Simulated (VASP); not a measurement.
# In3GaP4 (P-43m) in VASP: further runs

The runs below take In3GaP4 through single point, relaxation of cell and atoms, with r2SCAN, PBE.

Program: VASP 6.6.1. These are calculated values, not measurements. Logs are shortened: lines on timing, memory, paths and dates and some standing lists are left out, and cuts for length are marked.

**1. The cell of the first run**

The structure is cubic, space group P-43m (No. 215). Conventional cell: a = 5.792 Å, b = 5.792 Å, c = 5.792 Å, α = 90.00°, β = 90.00°, γ = 90.00°. Ga (site symmetry -43m) has 4 P at 2.40 Å within 3.2 Å. Within 3.2 Å of P (site symmetry 3m) lie 1 Ga at 2.40 Å and 3 In at 2.55 Å. In (site symmetry -42m) has 4 P at 2.55 Å within 3.4 Å.

**2. Single point, r2SCAN**

Contents of POSCAR:

```
In3GaP4
1.0
    5.7923851478      0.0000000000      0.0000000000
    0.0000000000      5.7923851478      0.0000000000
    0.0000000000      0.0000000000      5.7923851478
Ga P In
1 4 3
Direct
    0.0000000000      0.0000000000      0.0000000000
    0.2388565428      0.2388565428      0.2388565428
    0.7611434572      0.7611434572      0.2388565428
    0.7611434572      0.2388565428      0.7611434572
    0.2388565428      0.7611434572      0.7611434572
    0.5000000000      0.5000000000      0.0000000000
    0.5000000000      0.0000000000      0.5000000000
    0.0000000000      0.5000000000      0.5000000000
```

Contents of INCAR.step1:

```
  PREC = Accurate
  ENCUT = 520
  ISMEAR = 0
  SIGMA = 0.01
  LREAL = F
  LASPH = T
  NELM = 60
  NBANDS = 46
  GGA = PE
  ALGO = Normal
  EDIFF = 1E-4
  LWAVE = T
  LCHARG = F
```

Contents of INCAR.step2:

```
  PREC = Accurate
  ENCUT = 520
  EDIFF = 1E-7
  ISMEAR = 0
  SIGMA = 0.01
  LREAL = F
  LASPH = T
  NELM = 60
  ALGO = Normal
  ISIF = 2
  LWAVE = F
  LCHARG = F
  METAGGA = R2SCAN
  LMIXTAU = T
  NBANDS = 46
  ISTART = 1
```

Contents of KPOINTS:

```
regular mesh
0
Gamma
  4 4 4
```

Potentials or basis: VASP PAW PBE potentials, release 64 (Ga_d, P, In_d).

The run is started by

```sh
cat potpaw_PBE.64/Ga_d/POTCAR potpaw_PBE.64/P/POTCAR potpaw_PBE.64/In_d/POTCAR > POTCAR
cp INCAR.step1 INCAR
mpirun -np 1 vasp_std > vasp.out
cp INCAR.step2 INCAR
mpirun -np 1 vasp_std > vasp.out
```

OUTCAR:

```text
PREC = Accurate
   ENCUT = 520
   EDIFF = 1E-7
   ISMEAR = 0
   LREAL = F
   LASPH = T
   NELM = 60
   ISIF = 2
   METAGGA = R2SCAN
   ISTART = 1

 ion  position               nearest neighbor table
   1  0.000  0.000  0.000-   2 2.40   3 2.40   4 2.40   5 2.40
   2  0.239  0.239  0.239-   1 2.40   6 2.55   7 2.55   8 2.55
   3  0.761  0.761  0.239-   1 2.40   6 2.55   7 2.55   8 2.55
   4  0.761  0.239  0.761-   1 2.40   6 2.55   7 2.55   8 2.55
   5  0.239  0.761  0.761-   1 2.40   6 2.55   7 2.55   8 2.55
   6  0.500  0.500  0.000-   2 2.55   3 2.55   4 2.55   5 2.55
   7  0.500  0.000  0.500-   2 2.55   3 2.55   4 2.55   5 2.55
   8  0.000  0.500  0.500-   2 2.55   3 2.55   4 2.55   5 2.55

  LATTYP: Found a simple cubic cell.
 ALAT       =     5.7923851478

  Lattice vectors:

 A1 = (   5.7923851478,   0.0000000000,   0.0000000000)
 A2 = (   0.0000000000,   5.7923851478,   0.0000000000)
 A3 = (   0.0000000000,   0.0000000000,   5.7923851478)

Analysis of symmetry for initial positions (statically):
=====================================================================
 Subroutine PRICEL returns:
 Original cell was already a primitive cell.

 Routine SETGRP: Setting up the symmetry group for a
 simple cubic supercell.

 Subroutine GETGRP returns: Found 24 space group operations
 (whereof 24 operations were pure point group operations)
 out of a pool of 48 trial point group operations.

The static configuration has the point symmetry T_d .

Analysis of symmetry for dynamics (positions and initial velocities):
=====================================================================
 Subroutine PRICEL returns:
 Original cell was already a primitive cell.

 Routine SETGRP: Setting up the symmetry group for a
 simple cubic supercell.

 Subroutine GETGRP returns: Found 24 space group operations
 (whereof 24 operations were pure point group operations)
 out of a pool of 48 trial point group operations.

The dynamic configuration has the point symmetry T_d .

 Subroutine INISYM returns: Found 24 space group operations
 (whereof 24 operations are pure point group operations),
 and found     1 'primitive' translations

----------------------------------------------------------------------------------------

                                     Primitive cell

  volume of cell :     194.3445

  direct lattice vectors                    reciprocal lattice vectors
     5.792385148  0.000000000  0.000000000     0.172640454  0.000000000  0.000000000
     0.000000000  5.792385148  0.000000000     0.000000000  0.172640454  0.000000000
     0.000000000  0.000000000  5.792385148     0.000000000  0.000000000  0.172640454

  length of vectors
     5.792385148  5.792385148  5.792385148     0.172640454  0.172640454  0.172640454

  position of ions in fractional coordinates (direct lattice)
     0.000000000  0.000000000  0.000000000
     0.238856543  0.238856543  0.238856543
     0.761143457  0.761143457  0.238856543
     0.761143457  0.238856543  0.761143457
     0.238856543  0.761143457  0.761143457
     0.500000000  0.500000000  0.000000000
     0.500000000  0.000000000  0.500000000
     0.000000000  0.500000000  0.500000000

  ion indices of the primitive-cell ions
   primitive index   ion index
                 1           1
                 2           2
                 3           3
                 4           4
                 5           5
                 6           6
                 7           7
                 8           8

----------------------------------------------------------------------------------------

 KPOINTS: regular mesh

Automatic generation of k-mesh.
 Grid dimensions read from file:
 generate k-points for:    4    4    4

 Generating k-lattice:

  Cartesian coordinates                     Fractional coordinates (reciprocal lattice)
     0.043160113  0.000000000  0.000000000     0.250000000  0.000000000  0.000000000
     0.000000000  0.043160113  0.000000000     0.000000000  0.250000000  0.000000000
     0.000000000  0.000000000  0.043160113     0.000000000  0.000000000  0.250000000

  Length of vectors
     0.043160113  0.043160113  0.043160113

  Shift w.r.t. Gamma in fractional coordinates (k-lattice)
     0.000000000  0.000000000  0.000000000

 Subroutine IBZKPT returns following result:
 ===========================================

 Found     10 irreducible k-points:

 Following reciprocal coordinates:
            Coordinates               Weight
  0.000000  0.000000  0.000000      1.000000
  0.250000  0.000000  0.000000      6.000000
  0.500000  0.000000  0.000000      3.000000
  0.250000  0.250000  0.000000     12.000000
  0.500000  0.250000  0.000000     12.000000
  0.500000  0.500000  0.000000      3.000000
  0.250000  0.250000  0.250000      8.000000
  0.500000  0.250000  0.250000     12.000000
  0.500000  0.500000  0.250000      6.000000
  0.500000  0.500000  0.500000      1.000000
   k-points           NKPTS =     10   k-points in BZ     NKDIM =     10   number of bands    NBANDS=     46
   number of dos      NEDOS =    301   number of ions     NIONS =      8
   total plane-waves  NPLWV = 110592
   dimension x,y,z NGX =    48 NGY =   48 NGZ =   48
   dimension x,y,z NGXF=    96 NGYF=   96 NGZF=   96
   ions per type =               1   4   3
   NGX,Y,Z   is equivalent  to a cutoff of  13.78, 13.78, 13.78 a.u.
   NGXF,Y,Z  is equivalent  to a cutoff of  27.55, 27.55, 27.55 a.u.
 SYSTEM =  unknown system
   PREC   = accura    normal or accurate (medium, high low for compatibility)
   ISTART =      1    job   : 0-new  1-cont  2-samecut
   ICHARG =      0    charge: 1-file 2-atom 10-const
   ISPIN  =      1    spin polarized calculation?
   LNONCOLLINEAR =      F non collinear calculations
   LSORBIT =      F    spin-orbit coupling
   LASPH  =      T    aspherical Exc in radial PAW
   ENCUT  =  520.0 eV  38.22 Ry    6.18 a.u.  10.77 10.77 10.77*2*pi/ulx,y,z
   NELM   =     60;   NELMIN=  2; NELMDL=  0     # of ELM steps
   EDIFF  = 0.1E-06   stopping-criterion for ELM
   LREAL  =      F    real-space projection
   EDIFFG = 0.1E-05   stopping-criterion for IOM
   NSW    =      0    number of steps for IOM
   IBRION =     -1    ionic relax: 0-MD 1-quasi-New 2-CG
   NFREE  =      0    steps in history (QN), initial steepest desc. (CG)
   ISIF   =      2    stress and relaxation
   ISYM   =      2    0-nonsym 1-usesym 2-fastsym
   POTIM  = 0.5000    time-step for ionic-motion
   TEBEG  =    0.0;   TEEND  =   0.0 temperature during run
   PSTRESS=    0.0 pullay stress
   NELECT =      72.0000    total number of electrons
   NUPDOWN=      -1.0000    fix difference up-down
   EMIN   =  10.00;   EMAX   =-10.00  energy-range for DOS
   EFERMI =   0.00;   METHOD = LEGACY
   ISMEAR =     0;   SIGMA  =   0.01  broadening in eV -4-tet -1-fermi 0-gaus
   EFERMI_NEDOS =   21; number of points for ismear=-14 and -15
   IALGO  =     38    algorithm
   IMIX   =      4    mixing-type and parameters
     AMIX     =   0.40;   BMIX     =  1.00
     AMIX_MAG =   1.60;   BMIX_MAG =  1.00
  volume/ion in A,a.u.               =      24.29       163.94
  Fermi-wavevector in a.u.,A,eV,Ry     =   1.175786  2.221913 18.809679  1.382472
  Thomas-Fermi vector in A             =   2.312161
   LORBIT       =      0    0 simple, 1 ext, 2 COOP (PROOUT), +10 PAW based schemes
   METAGGA = R2SCAN    functional components
   LHFCALC =     F    Hartree Fock is set to
   AEXX    =    0.0000 exact exchange contribution
   IVDW    =     0    specifies the selected vdW correction
   LEPSILON=     F    determine dielectric tensor
   LRPA    =     F    only Hartree local field effects (RPA)
 non-spin polarized calculation
 Gauss-broadening in eV      SIGMA  =   0.01
  energy-cutoff  :      520.00
  volume of cell :      194.34
 maximum number of plane-waves:      5248
 NGX is ok and might be reduce to    48
   NGX = 21   NGY = 21   NGZ = 21

 number of electron      72.0000000 magnetization

 Free energy of the ion-electron system (eV)
  ---------------------------------------------------
  ext. energy  EPLUGINS =         0.00000000
  ---------------------------------------------------
  free energy    TOTEN  =      -118.20155657 eV

  energy without entropy =     -118.20155657  energy(sigma->0) =     -118.20155657

 E-fermi :   4.7804     XC(G=0):  -9.9606

 val. band max:        4.7321774441   @ k =   0.0000   0.0000   0.0000
 cond. band min:       5.9508502346   @ k =   0.0000   0.0000   0.0000
 fundamental gap:      1.2186727905
 Fermi energy:         4.7804328536

 k-point     1 :       0.0000    0.0000    0.0000
  band No.  band energies     occupation
      1     -10.3039      2.00000
      2     -10.3039      2.00000
      3     -10.3039      2.00000
      4     -10.1880      2.00000
      5     -10.1880      2.00000
      6     -10.0064      2.00000
[... 38 lines left out ...]
     45       9.1527      0.00000
     46       9.1527      0.00000

 k-point     2 :       0.2500    0.0000    0.0000
  band No.  band energies     occupation
      1     -10.3000      2.00000
      2     -10.2999      2.00000
      3     -10.2999      2.00000
      4     -10.1876      2.00000
      5     -10.1872      2.00000
      6     -10.0033      2.00000
[... 38 lines left out ...]
     45       9.9555      0.00000
     46       9.9555      0.00000

 k-point     3 :       0.5000    0.0000    0.0000
  band No.  band energies     occupation
      1     -10.2961      2.00000
      2     -10.2959      2.00000
      3     -10.2959      2.00000
      4     -10.1871      2.00000
      5     -10.1864      2.00000
      6      -9.9992      2.00000
[... 332 lines left out ...]
     45      10.1118      0.00000
     46      10.2347      0.00000

 k-point    10 :       0.5000    0.5000    0.5000
  band No.  band energies     occupation
      1     -10.2945      2.00000
      2     -10.2945      2.00000
      3     -10.2945      2.00000
      4     -10.1876      2.00000
      5     -10.1876      2.00000
      6     -10.0362      2.00000
[... 38 lines left out ...]
     45       9.7430      0.00000
     46      10.1589      0.00000

------------------------ aborting loop because EDIFF is reached ----------------------------------------

  FORCE on cell =-STRESS in cart. coord.  units (eV):
  Direction    XX          YY          ZZ          XY          YZ          ZX
  --------------------------------------------------------------------------------------
  -------------------------------------------------------------------------------------
  Total       -0.1204846     -0.1204846     -0.1204846      0.0000000      0.0000000     -0.0000000
  in kB       -0.9932758     -0.9932758     -0.9932758      0.0000000      0.0000000     -0.0000000
  external PRESSURE =      -0.9932758 kB  Pullay stress =       0.0000000 kB

 VOLUME and BASIS-vectors are now :
 -----------------------------------------------------------------------------
  energy-cutoff  :      520.00
  volume of cell :      194.34
      direct lattice vectors                 reciprocal lattice vectors
     5.792385148  0.000000000  0.000000000     0.172640454  0.000000000  0.000000000
     0.000000000  5.792385148  0.000000000     0.000000000  0.172640454  0.000000000
     0.000000000  0.000000000  5.792385148     0.000000000  0.000000000  0.172640454

 POSITION                                       TOTAL-FORCE (eV/Angst)
 -----------------------------------------------------------------------------------
      0.00000      0.00000      0.00000        -0.000000     -0.000000      0.000000
      1.38355      1.38355      1.38355         0.004224      0.004224      0.004224
      4.40884      4.40884      1.38355        -0.004224     -0.004224      0.004224
      4.40884      1.38355      4.40884        -0.004224      0.004224     -0.004224
      1.38355      4.40884      4.40884         0.004224     -0.004224     -0.004224
      2.89619      2.89619      0.00000         0.000000      0.000000      0.000000
      2.89619      0.00000      2.89619         0.000000      0.000000      0.000000
      0.00000      2.89619      2.89619        -0.000000      0.000000      0.000000
 -----------------------------------------------------------------------------------
    total drift:                               -0.000000     -0.000000      0.000000

  FREE ENERGIE OF THE ION-ELECTRON SYSTEM (eV)
  ---------------------------------------------------
  free  energy   TOTEN  =      -118.2015565650 eV

  energy  without entropy=     -118.2015565650  energy(sigma->0) =     -118.20155657
```

It took 11 min on 1 thread of Intel Xeon 8259CL, shared host; peak memory 0.41 GiB.

Results:

- Free energy: -118.2016 eV
- Pressure: -0.1 GPa
- Largest force: 0.007 eV/Å
- Band gap on the k mesh: 1.22 eV

Forces on the atoms (eV/Å):
```
Ga   0.000  0.000  0.000
P    0.004  0.004  0.004
P   -0.004 -0.004  0.004
P   -0.004  0.004 -0.004
P    0.004 -0.004 -0.004
In   0.000  0.000  0.000
In   0.000  0.000  0.000
In   0.000  0.000  0.000
```

Levels at points of the mesh, in eV from the valence-band top:
| k point | band 33 | band 34 | band 35 | band 36 | band 37 | band 38 | band 39 | band 40 |
| --- | --- | --- | --- | --- | --- | --- | --- | --- |
| (0.00, 0.00, 0.00) | -2.32 | 0.00 | 0.00 | 0.00 | 1.22 | 2.04 | 2.04 | 2.04 |
| (0.50, 0.00, 0.00) | -1.62 | -1.62 | -1.28 | -1.28 | 2.66 | 2.69 | 3.49 | 3.72 |
| (0.50, 0.50, 0.00) | -1.22 | -1.22 | -1.08 | -0.73 | 3.05 | 3.06 | 3.67 | 3.67 |
| (0.50, 0.50, 0.50) | -0.90 | -0.90 | -0.77 | -0.77 | 1.40 | 1.96 | 1.96 | 1.96 |

Caveat: the PAW data sets were made with another functional, which shifts forces and pressure a little; spin-orbit coupling is left out, which moves the levels of the heavy elements.

**3. Relaxation of cell and atoms, PBE**

This run uses another cell than the first one, of 21.38 Å³/atom.

Contents of INCAR:

```
ALGO     = Normal         # electronic algorithm
EDIFF    = 1E-6           # SCF threshold, eV
EDIFFG   = -0.005         # ionic threshold
ENCUT    = 600            # plane-wave cutoff, eV
GGA      = PE             # functional
IBRION   = 2              # ionic algorithm
ISIF     = 3              # what is computed and relaxed
ISMEAR   = -1             # smearing method
LASPH    = True           # aspherical terms in the spheres
LCHARG   = False          # write CHGCAR
LREAL    = False          # projectors in reciprocal space
LWAVE    = False          # write WAVECAR
NELM     = 100            # most SCF steps
NSW      = 80             # ionic steps
PREC     = Accurate       # precision mode
SIGMA    = 0.02           # smearing width, eV
```

Contents of KPOINTS:

```
k-points
0
Gamma
  4 4 4
```

Contents of POSCAR:

```
In3GaP4
1.0
    5.5512805733      0.0000000000      0.0000000000
    0.0000000000      5.5512805733      0.0000000000
    0.0000000000      0.0000000000      5.5512805733
Ga P In
1 4 3
Direct
    0.0000000000      0.0000000000      0.0000000000
    0.2500000000      0.2500000000      0.2500000000
    0.7500000000      0.7500000000      0.2500000000
    0.7500000000      0.2500000000      0.7500000000
    0.2500000000      0.7500000000      0.7500000000
    0.5000000000      0.5000000000      0.0000000000
    0.5000000000      0.0000000000      0.5000000000
    0.0000000000      0.5000000000      0.5000000000
```

Potentials or basis: VASP PAW PBE potentials, release 64 (Ga_d, P, In_d).

The run is started by

```sh
cat potpaw_PBE.64/Ga_d/POTCAR potpaw_PBE.64/P/POTCAR potpaw_PBE.64/In_d/POTCAR > POTCAR
mpirun -np 1 vasp_std > vasp.out
```

Wall time 18 min (1 thread of Intel Xeon 8259CL, shared host); peak memory 0.39 GiB.

The run converged. Its results:

```
Free energy                           : -34.2027 eV
Relaxed volume                        : 24.95 Å³/atom
Relaxed cell                          : a = 5.844 Å, b = 5.844 Å, c = 5.844 Å, α = 90.00°, β = 90.00°, γ = 90.00°
Space group after relaxing (to 0.1 Å) : P-43m (No. 215)
Energy gained by relaxing             : 182.3 meV/atom
Ionic steps                           : 9
Pressure after relaxing               : 0.0 GPa
Band gap on the k mesh                : 0.62 eV
```

The path:
```csv
step,energy change (eV),largest force (eV/Å),pressure (GPa),volume (Å³)
1,0.0000,1.6333,14.92,171.07
2,-0.9405,0.1355,-5.57,225.26
3,-1.3874,0.5554,-0.55,202.28
4,-1.3873,0.5712,-0.38,201.62
5,-1.4360,0.3355,-0.11,200.28
6,-1.4573,0.0067,0.31,198.62
7,-1.4574,0.0239,0.29,198.70
8,-1.4580,0.0116,-0.16,200.10
9,-1.4582,0.0016,0.00,199.58
```

Final structure:
```xyz
8
Lattice="5.8440 0.0000 0.0000 0.0000 5.8440 0.0000 0.0000 0.0000 5.8440" Properties=species:S:1:pos:R:3 pbc="T T T"
Ga    0.0000    0.0000    0.0000
P     1.3979    1.3979    1.3979
P     4.4461    4.4461    1.3979
P     4.4461    1.3979    4.4461
P     1.3979    4.4461    4.4461
In    2.9220    2.9220    0.0000
In    2.9220    0.0000    2.9220
In    0.0000    2.9220    2.9220
```

Levels at points of the mesh, in eV from the valence-band top:
```csv
k point,band 33,band 34,band 35,band 36,band 37,band 38,band 39,band 40
"(0.00, 0.00, 0.00)",-2.15,0.00,0.00,0.00,0.62,1.84,1.84,1.84
"(0.50, 0.00, 0.00)",-1.50,-1.50,-1.19,-1.19,2.39,2.42,3.08,3.25
"(0.50, 0.50, 0.00)",-1.12,-1.12,-1.00,-0.68,2.65,2.67,3.20,3.20
"(0.50, 0.50, 0.50)",-0.83,-0.83,-0.72,-0.72,1.03,1.52,1.52,1.52
```

Caveat: the volume moved by over 15 % at a fixed basis, so the end points are rough; semilocal functionals underestimate gaps, and a narrow one can read as zero; spin-orbit coupling is left out, which moves the levels of the heavy elements.
